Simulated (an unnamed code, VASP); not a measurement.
One calculation of WS3, two programs

Contents of INCAR:

```
PREC = Accurate
ENCUT = 400
EDIFF = 1E-8
ISMEAR = -1
SIGMA = 0.15
LREAL = False
LASPH = True
NELM = 120
ALGO = Normal
ISIF = 2
LWAVE = False
LCHARG = False
GGA = PS
LEFG = True
NBANDS = 42
GGA_COMPAT = False
```

File KPOINTS:

```
regular mesh
0
Gamma
  6 6 8
```

The input POSCAR:

```
WS3
1.0
    6.5328339133      0.0000000000      0.0000000000
    0.0000000000      6.5328339133      0.0000000000
    0.0000000000      0.0000000000      4.6773043488
W S
2 6
Direct
    0.5000000000      0.0000000000      0.9536311177
    0.0000000000      0.5000000000      0.0463688823
    0.2500000000      0.7500000000      0.0000000000
    0.7500000000      0.7500000000      0.0000000000
    0.7500000000      0.2500000000      0.0000000000
    0.2500000000      0.2500000000      0.0000000000
    0.5000000000      0.0000000000      0.4777054258
    0.0000000000      0.5000000000      0.5222945742
```

Input for the unnamed code:

```yaml
crystal:
  lattice:
    - [6.5328339133, 0.0, 0.0]
    - [0.0, 6.5328339133, 0.0]
    - [0.0, 0.0, 4.6773043488]
  atoms:
    - { symbol: W, position: [0.5, 0.0, 0.9536311177] }
    - { symbol: W, position: [0.0, 0.5, 0.0463688823] }
    - { symbol: S, position: [0.25, 0.75, 0.0] }
    - { symbol: S, position: [0.75, 0.75, 0.0] }
    - { symbol: S, position: [0.75, 0.25, 0.0] }
    - { symbol: S, position: [0.25, 0.25, 0.0] }
    - { symbol: S, position: [0.5, 0.0, 0.4777054258] }
    - { symbol: S, position: [0.0, 0.5, 0.5222945742] }
basis:
  ecutwfc: 420
kpoints:
  mp_grid: { grid: [6, 6, 8] }
hamiltonian:
  xc: pbesol
scf:
  occupations: { method: fermi_dirac, width: 0.15 }
output:
  forces: true
  stress: true
  eigenvalues: true
  efg: {}
checkpoint:
  read: start.run
  write: ck
  compress: false
  write_wavefunctions: false
  write_every: 100000
```

Alike in both runs: task electric field gradients; functional PBEsol; k mesh 6 × 6 × 8; occupations fermi-dirac, width 0.15 eV; no spin polarisation.

|  | VASP | unnamed code |
| --- | --- | --- |
| version | VASP 6.6.1 | unnamed code |
| potentials or method | VASP PAW PBE potentials, release 64 (W_sv, S) | scalar-relativistic, plane waves, PAW |
| plane-wave cutoff (eV) | 400 | 420 |
| valence electrons in the cell | 64 | 64 |

The unnamed code gave:

- gap on the k mesh at the Fermi level (eV): none
- pressure (GPa): 0.0
- size of Vzz on the site where it differs most (V/Å²): 8.5

Which values does VASP return?

gap on the k mesh at the Fermi level (eV): none; pressure (GPa): 0.1; size of Vzz on the site where it differs most (V/Å²): 3.7.

VASP's potentials were made for PBE, not for PBEsol. A gap of «none» marks a metal or a gap that the smearing closes. One of these differences is far larger than is usual between the two programs; its cause wasn't traced.

Spin-orbit coupling is off throughout.

Time and hardware:

- unnamed code: 11 s of wall time on 4 threads of an Intel Xeon Platinum 8259CL (Skylake/Cascade Lake), started by `dft run input.yaml --threads 4 --pin off --max-ram 12288MiB --backend cpu --events-out ev --progress --plain --runs-dir out`.

Each run was timed once on a host shared with other jobs, which can slow it. A run may also have computed things that aren't shown. The unnamed code was a development build. These times show the scale of the cost.
